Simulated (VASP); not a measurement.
Write the native input for VASP 6.6.1 that does the following.

- Task: single point
- Functional: PBE
- Dispersion: D3(BJ)
- Potentials or basis: VASP PAW PBE potentials, release 64 (Zn, O)
- Cutoff: 520 eV
- k mesh: 9 × 9 × 1
- Occupations: gaussian, width 0.02 eV
- Spin: no spin polarisation
- Dipole correction: yes
- Further INCAR settings: ALGO = Normal; EDIFF = 1e-06; NBANDS = 16; NELMDL = -8

The structure of ZnO lies in POSCAR:

```
ZnO
1.0
    3.2340000000      0.0000000000      0.0000000000
   -1.6170000000      2.8007261558      0.0000000000
    0.0000000000      0.0000000000     28.0000000000
Zn O
1 1
Direct
    0.3333333333      0.6666666667      0.5101964286
    0.6666666667      0.3333333333      0.4898035714
```

The input as run:

INCAR

```
SYSTEM = ZnO
PREC = Accurate
ENCUT = 520
EDIFF = 1E-6
ISMEAR = 0
SIGMA = 0.02
LREAL = .False.
LASPH = .True.
NELM = 120
ALGO = Normal
ISIF = 2
LWAVE = .False.
LCHARG = .True.
LDIPOL = .True.
IDIPOL = 3
DIPOL = 0.5 0.5 0.500
GGA = PE
IVDW = 12
LELF = .True.
LVHAR = .True.
LVACPOTAV = .True.
NBANDS = 16
GGA_COMPAT = .False.
NELMDL = -8
```

KPOINTS

```
Automatic mesh
0
Gamma
  9 9 1
  0 0 0
```

Potentials or basis: VASP PAW PBE potentials, release 64 (Zn, O).

Launch:

```console
$ cat potpaw_PBE.64/Zn/POTCAR potpaw_PBE.64/O/POTCAR > POTCAR
$ mpirun -np 1 vasp_std > vasp.out
```

It gave:

```
Largest force              : 1.908 eV/Å
Band gap on the k mesh     : 1.22 eV
Dispersion energy per atom : -0.083 eV
```

Wall time 94 s on 1 thread of Intel Xeon 8481C, on a shared host, peak memory 0.36 GiB.
